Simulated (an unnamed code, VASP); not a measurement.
# Two plane-wave programs on CsPbCl3

```
Cs Pb Cl
1.0
     3.97321    2.13174    3.12910
    -3.97321    2.13174    3.12910
     0.00000   -4.75005    3.47319
Cs Pb Cl
1 1 3
Direct
  0.50000 0.50000 0.50000
  0.00000 0.00000 0.00000
  0.50000 0.00017 0.99983
  0.00017 0.99983 0.50000
  0.99983 0.50000 0.00017
```

Change from the starting cell: strain -0.1000 x Voigt [0, 0, 0, 1, 0, 0], atoms carried along.

Alike in both runs: task single point; functional PBEsol; k mesh 6 × 6 × 6; occupations gaussian, width 0.05 eV; no spin polarisation.

```csv
,VASP,unnamed code
version,VASP 6.6.1,unnamed code
potentials or method,"VASP PAW PBE potentials, release 64 (Cs_sv, Pb_d, Cl)","scalar-relativistic, plane waves, PAW"
plane-wave cutoff (eV),520,420
valence electrons in the cell,44,44
```

VASP gave:

```
gap on the k mesh at the Fermi level (eV)                     : 1.44
least direct gap on the mesh (eV)                             : 1.44
pressure (GPa)                                                : 0.3
traceless stress, the component that is largest in VASP (GPa) : 1.67
```

Task: What did the unnamed code give for the same quantities?

Result: gap on the k mesh at the Fermi level (eV): 1.44; least direct gap on the mesh (eV): 1.44; pressure (GPa): 0.3; traceless stress, the component that is largest in VASP (GPa): 1.66.

VASP's potentials were made for PBE, not for PBEsol.

Neither program's run includes spin-orbit coupling.

Time and hardware:

|  | VASP | unnamed code |
| --- | --- | --- |
| wall time | not given | 68 s |
| run on | 1 core | 1 thread |
| processor | Intel Xeon Platinum 8275CL (Skylake/Cascade Lake) | Intel Xeon at 2.5 GHz (Skylake/Cascade Lake) |
| launch command | `mpirun -np 1 vasp_std > vasp.out` | `dft run input.yaml --threads 1 --pin off --max-ram 2560MiB --backend cpu --events-out ev --progress --plain --runs-dir out` |

Each run was timed once on a host shared with other jobs, which can slow it. A run may also have computed things that aren't shown. The unnamed code was a development build.
